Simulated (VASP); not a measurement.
Write the native input for VASP 6.6.1 that does the following.

* Task: single point
* Functional: PBEsol
* Potentials or basis: VASP PAW PBE potentials, release 64 (Zn, Sn_d, P)
* Cutoff: 500 eV
* k mesh: 10 × 10 × 6
* Occupations: gaussian, width 0.02 eV
* Spin: no spin polarisation
* Dipole correction: no
* Further INCAR settings: ALGO = Normal; EDIFF = 1e-06; NBANDS = 26

The structure of ZnSnP2 lies in POSCAR:

```
ZnSnP2
1.0
    3.9878519330      0.0000000000      0.0000000000
    0.0000000000      3.9878519330      0.0000000000
    0.0000000000      0.0000000000      5.5996046385
Zn Sn P
1 1 2
Direct
    0.0000000000      0.0000000000      0.0000000000
    0.5000000000      0.5000000000      0.5000000000
    0.0000000000      0.5000000000      0.2242746756
    0.5000000000      0.0000000000      0.7757253244
```

These files were run (other wordings do the same):

INCAR

```
  PREC = Accurate
  ENCUT = 500
  EDIFF = 1E-6
  ISMEAR = 0
  SIGMA = 0.02
  LREAL = False
  LASPH = True
  NELM = 120
  ALGO = Normal
  ISIF = 2
  LWAVE = False
  LCHARG = True
  GGA = PS
  LELF = True
  LVHAR = True
  NBANDS = 26
  GGA_COMPAT = False
```

KPOINTS

```
regular mesh
0
Gamma
  10 10 6
```

Potentials or basis: VASP PAW PBE potentials, release 64 (Zn, Sn_d, P).

Run with:

```sh
$ cat potpaw_PBE.64/Zn/POTCAR potpaw_PBE.64/Sn_d/POTCAR potpaw_PBE.64/P/POTCAR > POTCAR
$ mpirun -np 1 vasp_std > vasp.out
```

It gave:

The pressure is 0.0 GPa and the largest force is 0.025 eV/Å. The band gap on the k mesh is 0.50 eV (least direct gap 0.55 eV).

Caveat: semilocal functionals underestimate gaps, and a narrow one can read as zero; the PAW data sets were made with another functional, which shifts forces and pressure a little; spin-orbit coupling is left out, which moves the levels of the heavy elements.

Wall time 100 s on 1 thread of AMD EPYC 7R43 64-Core Processor (Zen 3), with other jobs on the host, peak memory 0.28 GiB.
